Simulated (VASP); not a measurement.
A run of VASP 6.6.1:

File INCAR:

```
SYSTEM = Pb
ALGO = Normal
EDIFF = 1E-6
ENCUT = 500
GGA = PS
GGA_COMPAT = .FALSE.
ISIF = 2
ISMEAR = 0
LASPH = .TRUE.
LCHARG = .FALSE.
LREAL = .FALSE.
LWAVE = .FALSE.
NBANDS = 13
NELM = 120
PREC = Accurate
SIGMA = 0.1
```

File KPOINTS:

```
k-points
0
G
  22 22 22
  0 0 0
```

File POSCAR:

```
Pb
1.0
    0.0000000000      2.4215098459      2.4215098459
    2.4215098459      0.0000000000      2.4215098459
    2.4215098459      2.4215098459      0.0000000000
Pb
1
Direct
    0.0000000000      0.0000000000      0.0000000000
```

Potentials or basis: VASP PAW PBE potentials, release 64 (Pb_d).

Run with:

```bash
$ cat potpaw_PBE.64/Pb_d/POTCAR > POTCAR
$ mpirun -np 1 vasp_std > vasp.out
```

Hardware: 1 thread of Intel Xeon 8259CL (shared host).

Q: Estimate the wall time of this run.

A: Run time: 2.8 min on 1 thread of Intel Xeon 8259CL, on a shared host, peak memory 0.24 GiB. Counts: scf iterations 10, k points 328.
